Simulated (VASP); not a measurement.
Write the native input for VASP 6.6.1 that does the following.

| Item | Value |
| --- | --- |
| Task | single point |
| Functional | PBE |
| Potentials or basis | VASP PAW PBE potentials, release 64 (Pa, Sb) |
| Cutoff | 520 eV |
| k mesh | 6 × 6 × 4 |
| Occupations | gaussian, width 0.05 eV |
| Spin | collinear spin |
| Starting moments | [2.0, 0.0] μB |
| Hubbard terms | Pa f U = 3.0 eV |
| Dipole correction | no |
| Further INCAR settings | ALGO = Normal; EDIFF = 1e-06; NBANDS = 20 |

The structure of PaSb lies in POSCAR:

```
PaSb
1.0
    4.4525417965      0.0000000000      0.0000000000
   -2.2262708982      3.8560143072      0.0000000000
    0.0000000000      0.0000000000      4.3454601961
Pa Sb
1 1
Direct
    0.0000000000      0.0000000000      0.0000000000
    0.6666666667      0.3333333333      0.5000000000
```

One way to write it, as run:

INCAR

```
PREC = Accurate ; ENCUT = 520
EDIFF = 1E-6 ; ISMEAR = 0
SIGMA = 0.05 ; LREAL = False
LASPH = True ; NELM = 150
ALGO = Normal ; ISIF = 2
LWAVE = False ; LCHARG = False
ISPIN = 2 ; MAGMOM = 2 0
LORBIT = 11 ; LMAXMIX = 6
LDAU = True ; LDAUTYPE = 2
LDAUL = 3 -1 ; LDAUU = 3 0
LDAUJ = 0 0 ; LDAUPRINT = 1
GGA = PE ; NBANDS = 20
```

KPOINTS

```
regular mesh
0
Gamma
  6 6 4
```

Potentials or basis: VASP PAW PBE potentials, release 64 (Pa, Sb).

The run is started by

```sh
$ cat potpaw_PBE.64/Pa/POTCAR potpaw_PBE.64/Sb/POTCAR > POTCAR
$ mpirun -np 1 vasp_std > vasp.out
```

Results of the run:

* Pressure: -7.7 GPa
* Net moment: 1.86 μB per cell
* Site moments: Pa +1.57; Sb -0.07 μB
* Valence electrons inside the program's atomic spheres: Pa 10.24; Sb 2.47

Caveat: the k points lie up to 0.36 Å⁻¹ apart; the U is typed as a test and isn't derived for this compound.

It took 2.4 min on 1 thread of AMD EPYC 7R43 64-Core Processor (Zen 3), on a shared host, peak memory 0.22 GiB.
